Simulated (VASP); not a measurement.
Ni: single point with PBE

Crystal: Ni.

```
Ni
1.0
     0.00000    1.70795    1.70795
     1.70795    0.00000    1.70795
     1.70795    1.70795    0.00000
Ni
1
Cartesian
  0.0000 0.0000 0.0000
```

This cell differs from its parent crystal: volume scaled by 0.92.

```
Program             : VASP 6.6.1
Task                : single point
Functional          : PBE
Potentials or basis : VASP PAW PBE potentials, release 64 (Ni)
Cutoff              : 520 eV
k mesh              : 21 × 21 × 21
Occupations         : fermi-dirac, width 0.05 eV
Spin                : no spin polarisation
```

The pressure is 20.4 GPa and the band gap on the k mesh is zero (band 5 reaches 10.70 eV, above the bottom of band 6 at 9.60 eV).

Levels at points of the mesh, in eV from the Fermi level:
```
           k point  band 2  band 3  band 4  band 5  band 6  band 7  band 8  band 9
(0.00, 0.00, 0.00)   -2.11   -2.11   -2.11   -0.86   -0.86   24.56   29.18   29.18
```

Run time: 45 s on 1 thread of AMD EPYC 7R43 64-Core Processor (Zen 3) (shared host), peak memory 0.11 GiB.

Caveat: the run has no spin polarisation. Spin polarisation is off, so any magnetic state and its effect on volume and gap are missing.
